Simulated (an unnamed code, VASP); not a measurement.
Ir in VASP and in the unnamed code

```
Ir
1.0
    -1.53050    1.53050    1.53050
     1.53050   -1.53050    1.53050
     1.53050    1.53050   -1.53050
Ir
1
Direct
  0.00000 0.00000 0.00000
```

Alike in both runs: task single point; functional r2SCAN; k mesh 18 × 18 × 18; occupations gaussian, width 0.05 eV; no spin polarisation.

```csv
,VASP,unnamed code
version,VASP 6.6.1,unnamed code
potentials or method,"VASP PAW PBE potentials, release 64 (Ir_sv_GW)","scalar-relativistic, plane waves, PAW"
plane-wave cutoff (eV),620,600
valence electrons in the cell,17,17
```

```tsv
	VASP	unnamed code	unnamed code less VASP
pressure (GPa)	8.3	9.2	+0.90
```

VASP's potentials were made for PBE, not for r2SCAN.

Neither program's run includes spin-orbit coupling.
